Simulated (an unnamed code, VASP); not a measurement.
**Two plane-wave programs on RbBr**

File INCAR:

```
SYSTEM = RbBr
ALGO = Normal
EDIFF = 1E-7
EDIFFG = -0.005
ENCUT = 600
GGA = PE
IBRION = 2
ISIF = 3
ISMEAR = 0
LASPH = .True.
LCHARG = .False.
LREAL = .False.
LWAVE = .False.
NELM = 80
NSW = 100
PREC = Accurate
SIGMA = 0.02
```

File KPOINTS:

```
k-points
0
Gamma
  6 6 2
  0 0 0
```

POSCAR

```
RbBr
1.0
    4.8465100000      0.0000000000      0.0000000000
   -2.4232550000      4.1972010000      0.0000000000
    0.0000000000      0.0000000000     11.8714760000
Rb Br
3 3
Direct
    0.0000000000      0.0000000000      0.0000000000
    0.3333333300      0.6666666700      0.3333333300
    0.6666666700      0.3333333300      0.6666666700
    0.6666666700      0.3333333300      0.1666666700
    0.0000000000      0.0000000000      0.5000000000
    0.3333333300      0.6666666700      0.8333333300
```

Input for the unnamed code:

```yaml
crystal:
  lattice:
    - [4.84651, 0.0, 0.0]
    - [-2.423255, 4.197201, 0.0]
    - [0.0, 0.0, 11.871476]
  atoms:
    - { symbol: Rb, position: [0.0, 0.0, 0.0] }
    - { symbol: Br, position: [0.66666667, 0.33333333, 0.16666667] }
    - { symbol: Rb, position: [0.33333333, 0.66666667, 0.33333333] }
    - { symbol: Br, position: [0.0, 0.0, 0.5] }
    - { symbol: Rb, position: [0.66666667, 0.33333333, 0.66666667] }
    - { symbol: Br, position: [0.33333333, 0.66666667, 0.83333333] }
basis:
  ecutwfc: 420
kpoints:
  mp_grid: { grid: [6, 6, 2] }
hamiltonian:
  xc: pbe
scf:
  occupations: { method: gaussian, width: 0.02 }
output:
  forces: true
  stress: true
  eigenvalues: true
relax:
  adjacent_minimum: "off"
  f_tol: 0.005
  max_steps: 80
  cell: { stress_tol: 0.05 }
```

Alike in both runs: task relaxation of cell and atoms; functional PBE; k mesh 6 × 6 × 2; occupations gaussian, width 0.02 eV; no spin polarisation.

|  | VASP | unnamed code |
| --- | --- | --- |
| version | VASP 6.6.1 | unnamed code |
| potentials or method | VASP PAW PBE potentials, release 64 (Rb_sv, Br) | scalar-relativistic, plane waves, PAW |
| plane-wave cutoff (eV) | 600 | 420 |
| valence electrons in the cell | 48 | 48 |

|  | VASP | unnamed code | unnamed code less VASP |
| --- | --- | --- | --- |
| gap on the k mesh at the Fermi level, each at its own relaxed structure (eV) | 4.18 | 4.19 | +0.007 |
| relaxed volume (Å³/atom) | 43.29 | 43.20 | -0.096 |

How long it took:

|  | unnamed code | VASP |
| --- | --- | --- |
| wall time | 10 s | not given |
| run on | 1 thread | 1 core |
| processor | AMD EPYC 9R45 (Zen 5) | Intel Xeon 6975P-C (Granite Rapids) |
| launch command | `dft run input.yaml --threads 1 --pin off --max-ram 2560MiB --backend cpu --events-out ev --progress --plain --runs-dir out` | `mpirun -np 1 vasp_std > vasp.out` |

Each run was timed once on a shared host, so it is rough. The unnamed code's time covers its whole relaxation, of 5 steps. The unnamed code was a development build. These times show the scale of the cost.
